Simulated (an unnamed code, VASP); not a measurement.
## Ca3CdF8: VASP beside the unnamed code

Contents of POSCAR:

```
Ca3CdF8
1.0
    3.8394915705     -5.4268058284      0.0000000000
    3.8394915705      5.4268058284      0.0000000000
    0.0000000000      0.0000000000      3.8351405034
Ca F Cd
3 8 1
Direct
    0.0000000000      0.5000000000      0.0000000000
    0.0000000000      0.0000000000      0.5000000000
    0.5000000000      0.0000000000      0.0000000000
    0.3757082200      0.1261540443      0.5000000000
    0.1261540443      0.3757082200      0.5000000000
    0.8746346378      0.1253653622      0.0000000000
    0.6243384309      0.3756615691      0.0000000000
    0.3756615691      0.6243384309      0.0000000000
    0.1253653622      0.8746346378      0.0000000000
    0.8738459557      0.6242917800      0.5000000000
    0.6242917800      0.8738459557      0.5000000000
    0.5000000000      0.5000000000      0.5000000000
```

The input INCAR.step1:

```
PREC     = Accurate       # precision mode
ENCUT    = 520            # plane-wave cutoff, eV
EDIFF    = 1E-5           # SCF threshold, eV
ISMEAR   = 0              # smearing method
SIGMA    = 0.01           # smearing width, eV
LREAL    = False          # projectors in reciprocal space
LASPH    = True           # aspherical terms in the spheres
NELM     = 60             # most SCF steps
ALGO     = Normal         # electronic algorithm
ISIF     = 2              # what is computed and relaxed
LWAVE    = True           # write WAVECAR
LCHARG   = False          # write CHGCAR
NBANDS   = 61             # bands
GGA      = PE             # functional
KPAR     = 4
```

The input INCAR.step2:

```
PREC     = Accurate       # precision mode
ENCUT    = 520            # plane-wave cutoff, eV
EDIFF    = 1E-6           # SCF threshold, eV
ISMEAR   = 0              # smearing method
SIGMA    = 0.01           # smearing width, eV
LREAL    = False          # projectors in reciprocal space
LASPH    = True           # aspherical terms in the spheres
NELM     = 60             # most SCF steps
ALGO     = Normal         # electronic algorithm
ISIF     = 2              # what is computed and relaxed
LWAVE    = False          # write WAVECAR
LCHARG   = False          # write CHGCAR
GGA      = PE             # functional
LHFCALC  = True           # exact exchange
HFSCREEN = 0.2079         # screening, 1/A
PRECFOCK = Fast         
NBANDS   = 61             # bands
ISTART   = 1            
KPAR     = 4
```

File KPOINTS:

```
regular mesh
0
Gamma
  2 2 4
```

Input for the unnamed code:

```yaml
crystal:
  lattice:
    - [3.8394915705, -5.4268058284, 0.0]
    - [3.8394915705, 5.4268058284, 0.0]
    - [0.0, 0.0, 3.8351405034]
  atoms:
    - { symbol: Ca, position: [0.0, 0.5, 0.0] }
    - { symbol: F, position: [0.37570822, 0.1261540443, 0.5] }
    - { symbol: F, position: [0.1261540443, 0.37570822, 0.5] }
    - { symbol: Cd, position: [0.5, 0.5, 0.5] }
    - { symbol: F, position: [0.8746346378, 0.1253653622, 0.0] }
    - { symbol: F, position: [0.6243384309, 0.3756615691, 0.0] }
    - { symbol: Ca, position: [0.0, 0.0, 0.5] }
    - { symbol: F, position: [0.3756615691, 0.6243384309, 0.0] }
    - { symbol: F, position: [0.1253653622, 0.8746346378, 0.0] }
    - { symbol: Ca, position: [0.5, 0.0, 0.0] }
    - { symbol: F, position: [0.8738459557, 0.62429178, 0.5] }
    - { symbol: F, position: [0.62429178, 0.8738459557, 0.5] }
kpoints:
  mp_grid: { grid: [2, 2, 4] }
  band_path:
    path:
      - [0.0, 0.0, 0.0]
      - [-0.5, 0.5, 0.0]
      - [-0.3751407865, 0.6248592135, 0.0]
      - [0.3751407865, 0.3751407865, 0.0]
      - [0.0, 0.0, 0.5]
      - [0.3751407865, 0.3751407865, 0.5]
      - [-0.3751407865, 0.6248592135, 0.5]
      - [-0.5, 0.5, 0.5]
      - [0.0, 0.5, 0.0]
      - [-0.125, 0.125, -0.5]
    npoints: 1
hamiltonian:
  xc: hse06
scf:
  occupations: { method: fixed }
  n_extra_bands: 7
output:
  forces: true
  stress: true
  eigenvalues: true
  write_density: true
  write_potential: true
  elf: true
  volumetric_format: npy
```

Alike in both runs: task single point; functional HSE06; k mesh 2 × 2 × 4; no spin polarisation.

|  | VASP | unnamed code |
| --- | --- | --- |
| version | VASP 6.6.1 | unnamed code |
| potentials or method | VASP PAW PBE potentials, release 64 (Ca_sv, F, Cd) | plane waves, PAW |
| plane-wave cutoff (eV) | 520 | 420 |
| occupations | gaussian, width 0.01 eV | fixed |
| valence electrons in the cell | 98 | 106 |

|  | VASP | unnamed code | unnamed code less VASP |
| --- | --- | --- | --- |
| gap on the k mesh at the Fermi level (eV) | 7.41 | 7.44 | +0.033 |
| pressure (GPa) | 2.0 | 1.5 | -0.56 |
| rms of the force components (eV/Å) | 0.011 | 0.005 | -0.0060 |

VASP's potentials hold 98 valence electrons a cell and the unnamed code's 106, so a difference there can come from the potentials and not from the codes. The unnamed code's warnings: stress exchange threshold loose, stress scf threshold loose.

The k mesh is coarse, so the values compare programs but aren't converged.

Run times:

|  | VASP | unnamed code |
| --- | --- | --- |
| wall time | not given | 39 s |
| run on | 4 cores (one MPI rank each) | 2 threads |
| processor | Intel Xeon 6975P-C (Granite Rapids) | AMD EPYC 7R13 (Zen 3) |
| GPUs | none | 1 NVIDIA H100 GPU |
| launch command | `mpirun -np 4 vasp_std > vasp.out` | not recorded |

Each time is that of a single run on a shared host, so it is rough. A time includes anything else that the run computed. The unnamed code was a development build. These times show the scale of the cost.
